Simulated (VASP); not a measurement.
Set up this calculation in VASP 6.6.1, as the native input.

- Task: single point
- Functional: r2SCAN
- Potentials or basis: VASP PAW PBE potentials, release 64 (Fe, Pb_d)
- Cutoff: 520 eV
- k mesh: 12 × 12 × 12
- Occupations: gaussian, width 0.1 eV
- Spin: no spin polarisation
- Dipole correction: no
- Further INCAR settings: ALGO = Normal; EDIFF = 1e-07; NBANDS = 18

Crystal: FePb.

```
Fe Pb
1.0
     3.39864    0.00000    0.00000
     0.00000    3.39864    0.00000
     0.00000    0.00000    3.39864
Fe Pb
1 1
Direct
  0.00000 0.00000 0.00000
  0.50000 0.50000 0.50000
```

One way to write it, as run:

POSCAR

```
FePb
1.0
    3.3986417989      0.0000000000      0.0000000000
    0.0000000000      3.3986417989      0.0000000000
    0.0000000000      0.0000000000      3.3986417989
Fe Pb
1 1
Direct
    0.0000000000      0.0000000000      0.0000000000
    0.5000000000      0.5000000000      0.5000000000
```

INCAR.step1

```
PREC = Accurate
ENCUT = 520
ISMEAR = 0
SIGMA = 0.1
LREAL = F
LASPH = T
NELM = 100
NBANDS = 18
GGA = PE
ALGO = Normal
EDIFF = 1E-4
LWAVE = T
LCHARG = F
```

INCAR.step2

```
PREC = Accurate
ENCUT = 520
EDIFF = 1E-7
ISMEAR = 0
SIGMA = 0.1
LREAL = F
LASPH = T
NELM = 100
ALGO = Normal
ISIF = 2
LWAVE = F
LCHARG = F
METAGGA = R2SCAN
LMIXTAU = T
NBANDS = 18
ISTART = 1
```

KPOINTS

```
Automatic mesh
0
Gamma
  12 12 12
```

Potentials or basis: VASP PAW PBE potentials, release 64 (Fe, Pb_d).

Command:

```bash
$ cat potpaw_PBE.64/Fe/POTCAR potpaw_PBE.64/Pb_d/POTCAR > POTCAR
$ cp INCAR.step1 INCAR
$ mpirun -np 1 vasp_std > vasp.out
$ cp INCAR.step2 INCAR
$ mpirun -np 1 vasp_std > vasp.out
```

It gave:

```yaml
Pressure: -13.1 GPa
Band_gap_on_the_k_mesh: zero (bands 11 and 12 overlap by 0.52 eV)
```

Caveat: the cell stands under tension; the PAW data sets were made with another functional, which shifts forces and pressure a little; spin-orbit coupling is left out, which moves the levels of the heavy elements; the run has no spin polarisation.

It took 2.8 min on 1 thread of Intel(R) Xeon(R) Platinum 8488C (Sapphire Rapids), with other jobs on the host, peak memory 0.21 GiB.
